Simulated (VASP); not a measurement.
Rb, 1 atom in the cell. It takes space group Fmmm (No. 69, orthorhombic). Conventional cell: a = 5.612 Å, b = 7.788 Å, c = 8.085 Å, α = 90.00°, β = 90.00°, γ = 90.00°.  This cell differs from its parent crystal: strain +0.0375 x Voigt [0, 0, 0, 1, 0, 0].

| Item | Value |
| --- | --- |
| Program | VASP 6.6.1 |
| Task | single point |
| Functional | LDA |
| Potentials or basis | VASP PAW LDA potentials, release 64 (Rb_sv) |
| Cutoff | 520 eV |
| k mesh | 12 × 12 × 12 |
| Occupations | gaussian, width 0.15 eV |
| Spin | no spin polarisation |
| Dipole correction | no |
| Further INCAR settings | ALGO = Fast; EDIFF = 1e-06; NBANDS = 10 |

Potentials or basis: VASP PAW LDA potentials, release 64 (Rb_sv).

Launch:

```console
$ cat potpaw_LDA.64/Rb_sv/POTCAR > POTCAR
$ mpirun -np 1 vasp_std > vasp.out
```

Hardware: 1 thread of Intel(R) Xeon(R) 6975P-C (Granite Rapids), with other jobs on the host.

Q: Estimate the wall time of this run.

A: Run time: 78 s on 1 thread of Intel(R) Xeon(R) 6975P-C (Granite Rapids) (shared host), peak memory 0.35 GiB. Counts: scf iterations 11, k points 280.
